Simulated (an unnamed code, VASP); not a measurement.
## Pt in VASP and in the unnamed code

```
Pt
1.0
     2.70829    0.00000    0.00000
    -1.35415    2.34545    0.00000
     0.00000    0.00000    9.35302
Pt
4
Direct
  0.66261 0.34442 0.37500
  0.66261 0.34442 0.87500
  0.33739 0.65558 0.12500
  0.33739 0.65558 0.62500
```

Change from the starting cell: mode 1 frozen in at -0.026 Å and mode 2 at +0.026 Å (largest displacements).

Alike in both runs: task single point; functional LDA; k mesh 18 × 18 × 6; occupations gaussian, width 0.15 eV; no spin polarisation.

|  | VASP | unnamed code |
| --- | --- | --- |
| version | VASP 6.6.1 | unnamed code |
| potentials or method | VASP PAW LDA potentials, release 64 (Pt), cutoff 520 eV | scalar-relativistic, plane waves, PAW |
| valence electrons in the cell | 40 | 72 |

|  | VASP | unnamed code | unnamed code less VASP |
| --- | --- | --- | --- |
| gap on the k mesh at the Fermi level (eV) | none | none | - |
| pressure (GPa) | 1.0 | 0.1 | -0.80 |
| traceless stress, the component that is largest in VASP (GPa) | -0.43 | -0.13 | +0.294 |
| rms of the force components (eV/Å) | 0.010 | 0.009 | -0.0007 |

LDA's correlation is that of Perdew and Zunger in VASP and of Perdew and Wang (1992) in the unnamed code. Atom by atom the forces differ by 0.001 eV/Å (rms over components). A gap of «none» marks a metal or a gap that the smearing closes. VASP's potentials hold 40 valence electrons a cell and the unnamed code's 72, so a difference there can come from the potentials and not from the codes.

Spin-orbit coupling is off throughout.

How long it took:

|  | VASP | unnamed code |
| --- | --- | --- |
| wall time | not given | 25 s |
| run on | 1 core | 4 threads |
| processor | Intel Xeon 8259CL | Arm Neoverse V1 |
| launch command | `mpirun -np 1 vasp_std > vasp.out` | `dft run input.yaml --threads 4 --pin off --max-ram 8192MiB --backend cpu --events-out ev --progress --plain --runs-dir out` |

Each time is that of a single run on a host shared with other jobs, which can slow it. A time includes anything else that the run computed. The unnamed code was a development build. These times show the scale of the cost.
